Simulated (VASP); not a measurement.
# BP in VASP: single point with revPBE+D3(BJ)

Aim: the single point of BP with revPBE+D3(BJ).

Everything below comes from runs of VASP 6.6.1. Logs are shortened: lines on timing, memory, paths and dates and some standing lists are left out, and cuts for length are marked.

### Step 1. The cell of the first run

The cell holds a sheet with vacuum, 2 atoms: a = 3.209 Å, b = 3.209 Å, c = 23.800 Å, α = 90.00°, β = 90.00°, γ = 120.00°.

### Step 2. Single point, revPBE+D3(BJ)

The input, INCAR:

```
ALGO     = Normal         # electronic algorithm
DIPOL    = 0.5 0.5 0.294
EDIFF    = 1E-6           # SCF threshold, eV
ENCUT    = 420            # plane-wave cutoff, eV
GGA      = RE             # functional
GGA_COMPAT= F            
IDIPOL   = 3            
ISIF     = 2              # what is computed and relaxed
ISMEAR   = 0              # smearing method
IVDW     = 12             # dispersion correction
LASPH    = T              # aspherical terms in the spheres
LCHARG   = F              # write CHGCAR
LDIPOL   = T            
LREAL    = F              # projectors in reciprocal space
LWAVE    = F              # write WAVECAR
NBANDS   = 11             # bands
NELM     = 120            # most SCF steps
NELMDL   = -8           
PREC     = Accurate       # precision mode
SIGMA    = 0.03           # smearing width, eV
```

The input, KPOINTS:

```
k-points
0
Gamma
  12 12 1
```

The input, POSCAR:

```
BP
1.0
    3.2093184635      0.0000000000      0.0000000000
   -1.6046592317      2.7793513182      0.0000000000
    0.0000000000      0.0000000000     23.8000000000
B P
1 1
Direct
    0.3333333333      0.6666666667      0.2941176471
    0.6666666667      0.3333333333      0.2941176471
```

Potentials or basis: VASP PAW PBE potentials, release 64 (B, P).

Started as:

```
$ cat potpaw_PBE.64/B/POTCAR potpaw_PBE.64/P/POTCAR > POTCAR
$ mpirun -np 1 vasp_std > vasp.out
```

OUTCAR:

```text
EDIFF = 1E-6
   ENCUT = 420
   GGA = RE
   ISIF = 2
   ISMEAR = 0
   IVDW = 12
   LASPH = T
   LREAL = F
   NELM = 120
   NELMDL = -8
   PREC = Accurate
 IVDW          = 12

 ion  position               nearest neighbor table
   1  0.333  0.667  0.294-   2 1.85   2 1.85   2 1.85
   2  0.667  0.333  0.294-   1 1.85   1 1.85   1 1.85

  LATTYP: Found a hexagonal cell.
 ALAT       =     3.2093184635
 C/A-ratio  =     7.4159047382

  Lattice vectors:

 A1 = (   3.2093184635,   0.0000000000,   0.0000000000)
 A2 = (  -1.6046592317,   2.7793513182,   0.0000000000)
 A3 = (   0.0000000000,   0.0000000000,  23.8000000000)

Analysis of symmetry for initial positions (statically):
=====================================================================
 Subroutine PRICEL returns:
 Original cell was already a primitive cell.

 Routine SETGRP: Setting up the symmetry group for a
 hexagonal supercell.

 Subroutine GETGRP returns: Found 12 space group operations
 (whereof  6 operations were pure point group operations)
 out of a pool of 24 trial point group operations.

The static configuration has the point symmetry C_3v.
 The point group associated with its full space group is D_3h.

Analysis of symmetry for dynamics (positions and initial velocities):
=====================================================================
 Subroutine PRICEL returns:
 Original cell was already a primitive cell.

 Routine SETGRP: Setting up the symmetry group for a
 hexagonal supercell.

 Subroutine GETGRP returns: Found 12 space group operations
 (whereof  6 operations were pure point group operations)
 out of a pool of 24 trial point group operations.

The dynamic configuration has the point symmetry C_3v.
 The point group associated with its full space group is D_3h.

 Subroutine INISYM returns: Found 12 space group operations
 (whereof  6 operations are pure point group operations),
 and found     1 'primitive' translations

----------------------------------------------------------------------------------------

                                     Primitive cell

  volume of cell :     212.2918

  direct lattice vectors                    reciprocal lattice vectors
     3.209318463  0.000000000  0.000000000     0.311592636  0.179898092  0.000000000
    -1.604659232  2.779351318  0.000000000     0.000000000  0.359796185  0.000000000
     0.000000000  0.000000000 23.800000000     0.000000000  0.000000000  0.042016807

  length of vectors
     3.209318463  3.209318463 23.800000000     0.359796185  0.359796185  0.042016807

  position of ions in fractional coordinates (direct lattice)
[... 90 lines left out ...]
   IALGO  =     38    algorithm
   IMIX   =      4    mixing-type and parameters
     AMIX     =   0.40;   BMIX     =  1.00
     AMIX_MAG =   1.60;   BMIX_MAG =  1.00
  volume/ion in A,a.u.               =     106.15       716.31
  Fermi-wavevector in a.u.,A,eV,Ry     =   0.548859  1.037192  4.098696  0.301246
  Thomas-Fermi vector in A             =   1.579735
   LORBIT       =      0    0 simple, 1 ext, 2 COOP (PROOUT), +10 PAW based schemes
   GGA     = RE    functional components
   LHFCALC =     F    Hartree Fock is set to
   AEXX    =    0.0000 exact exchange contribution
   IVDW    =    12    specifies the selected vdW correction
   LEPSILON=     F    determine dielectric tensor
   LRPA    =     F    only Hartree local field effects (RPA)
 non-spin polarized calculation
 Gauss-broadening in eV      SIGMA  =   0.03
  energy-cutoff  :      420.00
  volume of cell :      212.29
 maximum number of plane-waves:      4207
 NGX is ok and might be reduce to    24

 dipolmoment           0.000000      0.000000     -0.000000 electrons x Angstroem

 number of electron       8.0000001 magnetization

 dipolmoment           0.000000      0.000000      0.000001 electrons x Angstroem

 Free energy of the ion-electron system (eV)
  ---------------------------------------------------
  ext. energy  EPLUGINS =         0.00000000
  ---------------------------------------------------
  free energy    TOTEN  =       -11.74047216 eV

  energy without entropy =      -11.74047216  energy(sigma->0) =      -11.74047216

 E-fermi :  -3.5728     XC(G=0):  -1.8185

 val. band max:       -3.7064496792   @ k =   0.3333   0.3333   0.0000
 cond. band min:      -2.7788218305   @ k =   0.3333   0.3333   0.0000
 fundamental gap:      0.9276278488
 Fermi energy:        -3.5727713279

 k-point     1 :       0.0000    0.0000    0.0000
  band No.  band energies     occupation
      1     -17.3954      2.00000
      2      -7.8321      2.00000
      3      -5.3284      2.00000
      4      -5.3284      2.00000
      5       0.0713      0.00000
      6       0.9780      0.00000
      7       0.9780      0.00000
      8       1.0724      0.00000
      9       1.3783      0.00000
     10       1.8946      0.00000
     11       2.0109      0.00000
[... 239 lines left out ...]
 k-point    19 :       0.3333    0.3333    0.0000
  band No.  band energies     occupation
      1     -13.9415      2.00000
      2     -11.6289      2.00000
      3      -9.9437      2.00000
      4      -3.7064      2.00000
      5      -2.7788      0.00000
      6       2.7764      0.00000
      7       3.6351      0.00000
      8       4.8751      0.00000
      9       5.9463      0.00000
     10       6.9166      0.00000
     11       7.0065      0.00000

------------------------ aborting loop because EDIFF is reached ----------------------------------------

 vacuum level on the upper side and lower side of the slab       (xc-potential included)        -0.008        -0.008

 Edisp (eV)   -0.55524

 E8    (eV) :    -0.3756

  FORCE on cell =-STRESS in cart. coord.  units (eV):
  Direction    XX          YY          ZZ          XY          YZ          ZX
  --------------------------------------------------------------------------------------
  -------------------------------------------------------------------------------------
  Total      -0.06629    -0.06629    -0.00454    -0.00000     0.00000     0.00000
  in kB      -0.50026    -0.50026    -0.03428    -0.00000     0.00000     0.00000
  external pressure =       -0.34 kB  Pullay stress =        0.00 kB

 VOLUME and BASIS-vectors are now :
 -----------------------------------------------------------------------------
  energy-cutoff  :      420.00
  volume of cell :      212.29
      direct lattice vectors                 reciprocal lattice vectors
     3.209318463  0.000000000  0.000000000     0.311592636  0.179898092  0.000000000
    -1.604659232  2.779351318  0.000000000     0.000000000  0.359796185  0.000000000
     0.000000000  0.000000000 23.800000000     0.000000000  0.000000000  0.042016807

 POSITION                                       TOTAL-FORCE (eV/Angst)
 -----------------------------------------------------------------------------------
     -0.00000      1.85290      7.00000         0.000000      0.000000     -0.000000
      1.60466      0.92645      7.00000        -0.000000      0.000000      0.000000
 -----------------------------------------------------------------------------------
    total drift:                               -0.000000      0.000000     -0.000000

  FREE ENERGIE OF THE ION-ELECTRON SYSTEM (eV)
  ---------------------------------------------------
  free  energy   TOTEN  =       -12.2957164132 eV

  energy  without entropy=      -12.2957164132  energy(sigma->0) =      -12.29571641

 vacuum level on the upper side and lower side of the slab         1.334         1.334
```

Run time: 91 s. Hardware: 1 thread of Intel Xeon 8259CL, shared host; peak memory 0.29 GiB.

Results:

| Property | Result |
| --- | --- |
| Free energy | -12.2957 eV |
| Band gap on the k mesh | 0.93 eV |
| Dispersion energy per atom | -0.278 eV |

Levels at points of the mesh, in eV from the valence-band top:
```tsv
k point	band 2	band 3	band 4	band 5	band 6	band 7
(0.00, 0.00, 0.00)	-4.13	-1.62	-1.62	3.78	4.68	4.68
(0.50, 0.00, 0.00)	-8.32	-3.61	-1.04	1.51	2.88	7.90
```

Caveat: the PAW data sets were made with another functional, which shifts forces and pressure a little.
